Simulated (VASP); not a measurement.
# NiF (P6/mmm) in VASP: a series of runs

The runs below take NiF through relaxation of cell and atoms, with PBE.

Everything below comes from runs of VASP 6.6.1. Logs are shortened: lines on timing, memory, paths and dates and some standing lists are left out, and cuts for length are marked.

## Step 1: The cell of the first run

The structure is hexagonal, space group P6/mmm (No. 191). The conventional cell has a = 2.710 Å, b = 2.710 Å, c = 4.001 Å, α = 90.00°, β = 90.00°, γ = 120.00°. Ni (site symmetry 6/mmm) has 2 F at 2.00 Å and 6 Ni at 2.71 Å within 2.8 Å. F (site symmetry 6/mmm) has 2 Ni at 2.00 Å and 6 F at 2.71 Å within 2.8 Å.

The cell was generated, and may not be a known phase.

## Step 2: Relaxation of cell and atoms, PBE, collinear spin, ferromagnetic start

INCAR

```
ALGO = Normal
EDIFF = 1E-7
EDIFFG = -0.04
ENCUT = 600
GGA = PE
GGA_COMPAT = F
IBRION = 2
ISIF = 3
ISMEAR = 0
ISPIN = 2
LASPH = T
LCHARG = F
LMAXMIX = 4
LORBIT = 11
LREAL = F
LWAVE = F
MAGMOM = 2 0
NELM = 200
NELMIN = 4
NSW = 90
PREC = Accurate
SIGMA = 0.1
```

KPOINTS

```
k-points
0
Gamma
  6 6 4
```

POSCAR

```
NiF
1.0
    2.7100262000      0.0000000000      0.0000000000
   -1.3550131000      2.3469515300      0.0000000000
    0.0000000000      0.0000000000      4.0005266500
Ni F
1 1
Direct
    0.0000000000      0.0000000000      0.0000000000
    0.0000000000      0.0000000000      0.5000000000
```

Potentials or basis: VASP PAW PBE potentials, release 64 (Ni, F).

Started as:

```
$ cat potpaw_PBE.64/Ni/POTCAR potpaw_PBE.64/F/POTCAR > POTCAR
$ mpirun -np 1 vasp_std > vasp.out
```

OUTCAR:

```text
EDIFF = 1E-7
   EDIFFG = -0.04
   ENCUT = 600
   GGA = PE
   IBRION = 2
   ISIF = 3
   ISMEAR = 0
   ISPIN = 2
   LASPH = T
   LORBIT = 11
   LREAL = F
   NELM = 200
   NELMIN = 4
   NSW = 90
   PREC = Accurate

 ion  position               nearest neighbor table
   1  0.000  0.000  0.000-   2 2.00   2 2.00
   2  0.000  0.000  0.500-   1 2.00   1 2.00

  LATTYP: Found a hexagonal cell.
 ALAT       =     2.7100262000
 C/A-ratio  =     1.4761948242

  Lattice vectors:

 A1 = (   2.7100262000,   0.0000000000,   0.0000000000)
 A2 = (  -1.3550131000,   2.3469515300,   0.0000000000)
 A3 = (   0.0000000000,   0.0000000000,   4.0005266500)

Analysis of symmetry for initial positions (statically):
=====================================================================
 Subroutine PRICEL returns:
 Original cell was already a primitive cell.

 Routine SETGRP: Setting up the symmetry group for a
 hexagonal supercell.

 Subroutine GETGRP returns: Found 24 space group operations
 (whereof 24 operations were pure point group operations)
 out of a pool of 24 trial point group operations.

The static configuration has the point symmetry D_6h.

Analysis of symmetry for dynamics (positions and initial velocities):
=====================================================================
 Subroutine PRICEL returns:
 Original cell was already a primitive cell.

 Routine SETGRP: Setting up the symmetry group for a
 hexagonal supercell.

 Subroutine GETGRP returns: Found 24 space group operations
 (whereof 24 operations were pure point group operations)
 out of a pool of 24 trial point group operations.

The dynamic configuration has the point symmetry D_6h.

Analysis of structural, dynamic, and magnetic symmetry:
=====================================================================
 Subroutine PRICEL returns:
 Original cell was already a primitive cell.

 Routine SETGRP: Setting up the symmetry group for a
 hexagonal supercell.

 Subroutine GETGRP returns: Found 24 space group operations
 (whereof 24 operations were pure point group operations)
 out of a pool of 24 trial point group operations.

The overall configuration has the point symmetry D_6h.

 Subroutine INISYM returns: Found 24 space group operations
 (whereof 24 operations are pure point group operations),
 and found     1 'primitive' translations

----------------------------------------------------------------------------------------

                                     Primitive cell

  volume of cell :      25.4446

  direct lattice vectors                    reciprocal lattice vectors
     2.710026200  0.000000000  0.000000000     0.369000123  0.213042320  0.000000000
    -1.355013100  2.346951530  0.000000000     0.000000000  0.426084641  0.000000000
     0.000000000  0.000000000  4.000526650     0.000000000  0.000000000  0.249967089

  length of vectors
     2.710026200  2.710026196  4.000526650     0.426084640  0.426084641  0.249967089

  position of ions in fractional coordinates (direct lattice)
     0.000000000  0.000000000  0.000000000
     0.000000000  0.000000000  0.500000000

  ion indices of the primitive-cell ions
   primitive index   ion index
                 1           1
                 2           2

----------------------------------------------------------------------------------------

 KPOINTS: k-points

Automatic generation of k-mesh.
 Grid dimensions read from file:
 generate k-points for:    6    6    4

 Generating k-lattice:

  Cartesian coordinates                     Fractional coordinates (reciprocal lattice)
     0.061500020  0.035507053  0.000000000     0.166666667  0.000000000  0.000000000
     0.000000000  0.071014107  0.000000000     0.000000000  0.166666667  0.000000000
     0.000000000  0.000000000  0.062491772     0.000000000  0.000000000  0.250000000

  Length of vectors
     0.071014107  0.071014107  0.062491772

  Shift w.r.t. Gamma in fractional coordinates (k-lattice)
     0.000000000  0.000000000  0.000000000

 Subroutine IBZKPT returns following result:
 ===========================================

 Found     21 irreducible k-points:

 Following reciprocal coordinates:
            Coordinates               Weight
  0.000000  0.000000  0.000000      1.000000
  0.166667  0.000000  0.000000      6.000000
  0.333333 -0.000000  0.000000      6.000000
  0.500000 -0.000000  0.000000      3.000000
  0.166667  0.166667  0.000000      6.000000
  0.333333  0.166667  0.000000     12.000000
[... 13 lines left out ...]
  0.333333  0.166667  0.500000     12.000000
  0.333333  0.333333  0.500000      2.000000
   k-points           NKPTS =     21   k-points in BZ     NKDIM =     21   number of bands    NBANDS=     13
   number of dos      NEDOS =    301   number of ions     NIONS =      2
   total plane-waves  NPLWV =  18432
   dimension x,y,z NGX =    24 NGY =   24 NGZ =   32
   dimension x,y,z NGXF=    48 NGYF=   48 NGZF=   64
   ions per type =               1   1
   NGX,Y,Z   is equivalent  to a cutoff of  14.72, 14.72, 13.30 a.u.
   NGXF,Y,Z  is equivalent  to a cutoff of  29.45, 29.45, 26.60 a.u.
 SYSTEM =  unknown system
   PREC   = accura    normal or accurate (medium, high low for compatibility)
   ISTART =      0    job   : 0-new  1-cont  2-samecut
   ICHARG =      2    charge: 1-file 2-atom 10-const
   ISPIN  =      2    spin polarized calculation?
   LNONCOLLINEAR =      F non collinear calculations
   LSORBIT =      F    spin-orbit coupling
   LASPH  =      T    aspherical Exc in radial PAW
   ENCUT  =  600.0 eV  44.10 Ry    6.64 a.u.   5.41  5.41  7.99*2*pi/ulx,y,z
   NELM   =    200;   NELMIN=  4; NELMDL= -5     # of ELM steps
   EDIFF  = 0.1E-06   stopping-criterion for ELM
   LREAL  =      F    real-space projection
   EDIFFG = -.4E-01   stopping-criterion for IOM
   NSW    =     90    number of steps for IOM
   IBRION =      2    ionic relax: 0-MD 1-quasi-New 2-CG
   NFREE  =      1    steps in history (QN), initial steepest desc. (CG)
   ISIF   =      3    stress and relaxation
   ISYM   =      2    0-nonsym 1-usesym 2-fastsym
   POTIM  = 0.5000    time-step for ionic-motion
   TEBEG  =    0.0;   TEEND  =   0.0 temperature during run
   PSTRESS=    0.0 pullay stress
   NELECT =      17.0000    total number of electrons
   NUPDOWN=      -1.0000    fix difference up-down
   EMIN   =  10.00;   EMAX   =-10.00  energy-range for DOS
   EFERMI =   0.00;   METHOD = LEGACY
   ISMEAR =     0;   SIGMA  =   0.10  broadening in eV -4-tet -1-fermi 0-gaus
   EFERMI_NEDOS =   21; number of points for ismear=-14 and -15
   IALGO  =     38    algorithm
   IMIX   =      4    mixing-type and parameters
     AMIX     =   0.40;   BMIX     =  1.00
     AMIX_MAG =   1.60;   BMIX_MAG =  1.00
  volume/ion in A,a.u.               =      12.72        85.85
  Fermi-wavevector in a.u.,A,eV,Ry     =   1.431175  2.704529 27.868312  2.048263
  Thomas-Fermi vector in A             =   2.550941
   LORBIT       =     11    0 simple, 1 ext, 2 COOP (PROOUT), +10 PAW based schemes
   GGA     = PE    functional components
   LHFCALC =     F    Hartree Fock is set to
   AEXX    =    0.0000 exact exchange contribution
   IVDW    =     0    specifies the selected vdW correction
   LEPSILON=     F    determine dielectric tensor
   LRPA    =     F    only Hartree local field effects (RPA)
 conjugate gradient relaxation of ions
 spin polarized calculation
 Gauss-broadening in eV      SIGMA  =   0.10
  energy-cutoff  :      600.00
  volume of cell :       25.44
 maximum number of plane-waves:       868
 NGX is ok and might be reduce to    24

--------------------------------------- Ionic step        1  -------------------------------------------

 number of electron      16.9999996 magnetization       1.0946708

 Free energy of the ion-electron system (eV)
  ---------------------------------------------------
  ext. energy  EPLUGINS =         0.00000000
  ---------------------------------------------------
  free energy    TOTEN  =        -8.65010786 eV

  energy without entropy =       -8.63580844  energy(sigma->0) =       -8.64295815

 E-fermi :   2.6761     XC(G=0): -10.6413

 val. band max:        2.6518330604   @ k =   0.0000   0.0000   0.2500
 cond. band min:       2.6904265732   @ k =   0.1667   0.0000   0.5000
 fundamental gap:      0.0385935128
 Fermi energy:         2.6760888173

 spin component 1

 k-point     1 :       0.0000    0.0000    0.0000
  band No.  band energies     occupation
      1     -19.7198      1.00000
      2      -2.4653      1.00000
      3      -1.5997      1.00000
      4       0.7656      1.00000
      5       0.7656      1.00000
      6       0.8942      1.00000
      7       0.8942      1.00000
      8       1.5219      1.00000
      9       1.5220      1.00000
     10       2.0434      1.00000
     11      12.3216      0.00000
     12      16.1615      0.00000
     13      24.8275      0.00000
[... 305 lines left out ...]
 k-point    21 :       0.3333    0.3333    0.5000
  band No.  band energies     occupation
      1     -19.0073      1.00000
      2      -3.0254      1.00000
      3      -1.3770      1.00000
      4      -1.3770      1.00000
      5       0.6804      1.00000
      6       0.6804      1.00000
      7       1.7112      1.00000
      8       1.7112      1.00000
      9       2.4803      0.99718
     10       8.9689      0.00000
     11       8.9689      0.00000
     12      13.2958      0.00000
     13      17.6106      0.00000
 Fermi energy:         2.6760888173

 spin component 2

 k-point     1 :       0.0000    0.0000    0.0000
  band No.  band energies     occupation
      1     -19.6084      1.00000
      2      -2.3564      1.00000
      3      -1.2050      1.00000
      4       1.0072      1.00000
      5       1.0072      1.00000
      6       1.8652      1.00000
      7       1.8652      1.00000
      8       2.3807      0.99999
      9       2.3807      0.99999
     10       3.3887      0.00000
     11      12.2556      0.00000
     12      16.2301      0.00000
     13      24.4365      0.00000
[... 421 lines left out ...]
  FREE ENERGIE OF THE ION-ELECTRON SYSTEM (eV)
  ---------------------------------------------------
  free  energy   TOTEN  =        -8.9437622379 eV

  energy  without entropy=       -8.9342797827  energy(sigma->0) =       -8.93902101

[... ionic steps 4 to 7 ...]

--------------------------------------- Ionic step        8  -------------------------------------------

 number of electron      16.9999998 magnetization       0.2543867

------------------------ aborting loop because EDIFF is reached ----------------------------------------

  FORCE on cell =-STRESS in cart. coord.  units (eV):
  Direction    XX          YY          ZZ          XY          YZ          ZX
  --------------------------------------------------------------------------------------
  -------------------------------------------------------------------------------------
  Total       -0.0083139     -0.0083139      0.2213090      0.0000000      0.0000000      0.0000000
  in kB       -0.5967444     -0.5967444     15.8847994      0.0000000      0.0000000      0.0000000
  external PRESSURE =       4.8971035 kB  Pullay stress =       0.0000000 kB
[... 57 lines left out ...]
  energy  without entropy=       -8.9405538325  energy(sigma->0) =       -8.94541120

--------------------------------------- Ionic step       10  -------------------------------------------

 number of electron      16.9999999 magnetization       0.2489388

 Free energy of the ion-electron system (eV)
  ---------------------------------------------------
  ext. energy  EPLUGINS =         0.00000000
  ---------------------------------------------------
  free energy    TOTEN  =        -8.95097824 eV

  energy without entropy =       -8.94149922  energy(sigma->0) =       -8.94623873

 E-fermi :   4.3489     XC(G=0): -11.2954

 val. band max:        4.3473821916   @ k =   0.1667   0.0000   0.5000
 cond. band min:       4.3830556306   @ k =   0.5000  -0.0000   0.5000
 fundamental gap:      0.0356734390
 Fermi energy:         4.3488676301

 spin component 1

 k-point     1 :       0.0000    0.0000    0.0000
  band No.  band energies     occupation
      1     -19.8099      1.00000
      2      -2.2729      1.00000
      3       0.0373      1.00000
      4       1.1635      1.00000
      5       1.1635      1.00000
      6       3.0720      1.00000
      7       3.0720      1.00000
      8       3.4512      1.00000
      9       3.4512      1.00000
     10       4.9898      0.00000
     11      15.2584      0.00000
     12      18.2351      0.00000
     13      26.4714      0.00000
[... 305 lines left out ...]
 k-point    21 :       0.3333    0.3333    0.5000
  band No.  band energies     occupation
      1     -18.8839      1.00000
      2      -3.2225      1.00000
      3      -1.3167      1.00000
      4      -1.3167      1.00000
      5       2.8781      1.00000
      6       2.8781      1.00000
      7       3.8256      1.00000
      8       3.8256      1.00000
      9       5.2832      0.00000
     10      10.9618      0.00000
     11      10.9618      0.00000
     12      16.9039      0.00000
     13      19.3595      0.00000
 Fermi energy:         4.3488676301

 spin component 2

 k-point     1 :       0.0000    0.0000    0.0000
  band No.  band energies     occupation
      1     -19.7641      1.00000
      2      -2.2612      1.00000
      3       0.0696      1.00000
      4       1.2323      1.00000
      5       1.2323      1.00000
      6       3.2915      1.00000
      7       3.2915      1.00000
      8       3.7536      1.00000
      9       3.7536      1.00000
     10       5.1067      0.00000
     11      15.2467      0.00000
     12      18.2441      0.00000
     13      26.4102      0.00000
[... 347 lines left out ...]
  FREE ENERGIE OF THE ION-ELECTRON SYSTEM (eV)
  ---------------------------------------------------
  free  energy   TOTEN  =        -8.9509782369 eV

  energy  without entropy=       -8.9414992200  energy(sigma->0) =       -8.94623873

 reached required accuracy - stopping structural energy minimisation

 total charge

# of ion       s       p       d       tot
------------------------------------------
    1        0.398   0.377   8.344   9.119
    2        1.729   4.358   0.000   6.087
--------------------------------------------------
tot          2.128   4.735   8.344  15.206

 magnetization (x)

# of ion       s       p       d       tot
------------------------------------------
    1       -0.003  -0.004   0.236   0.229
    2        0.000   0.026   0.000   0.026
--------------------------------------------------
tot         -0.003   0.022   0.236   0.255
```

Run time: 5.3 min. Hardware: 1 thread of Intel Xeon 8481C, shared host; peak memory 0.18 GiB.

What came out:

| Item | Value |
| --- | --- |
| Free energy | -8.9510 eV |
| Relaxed volume | 11.18 Å³/atom |
| Relaxed cell | a = 2.660 Å, b = 2.660 Å, c = 3.649 Å, α = 90.00°, β = 90.00°, γ = 120.00° |
| Space group after relaxing (to 0.1 Å) | P6/mmm (No. 191) |
| Energy gained by relaxing | 150.4 meV/atom |
| Ionic steps | 10 |
| Pressure after relaxing | 0.0 GPa |
| Net moment | 0.25 μB per cell |
| Site moments | Ni +0.23; F +0.03 μB |
| Valence electrons inside the program's atomic spheres | Ni 9.12; F 6.09 |

The path:
```csv
step,energy change (eV),largest force (eV/Å),pressure (GPa),volume (Å³)
1,0.0000,0.0000,-13.18,25.44
2,-0.0725,0.0000,18.61,21.62
3,-0.2937,0.0000,-2.87,23.20
4,-0.2953,0.0000,-1.85,23.09
5,-0.2953,0.0000,-1.36,23.04
6,-0.2992,0.0000,-0.47,22.68
7,-0.3006,0.0000,0.36,22.38
8,-0.3006,0.0000,0.49,22.32
9,-0.3002,0.0000,-0.89,22.40
10,-0.3009,0.0000,-0.01,22.35
```

Final structure:
```xyz
2
Lattice="2.6596 0.0000 0.0000 -1.3298 2.3033 0.0000 0.0000 0.0000 3.6485" Properties=species:S:1:pos:R:3 pbc="T T T"
Ni    0.0000    0.0000    0.0000
F     0.0000    0.0000    1.8243
```

Caveat: the k points lie up to 0.45 Å⁻¹ apart in the final cell; semilocal functionals often make such compounds metallic where correlation or magnetic order opens a gap, which also shifts bond lengths.

(Continued in part 2 of 2.)
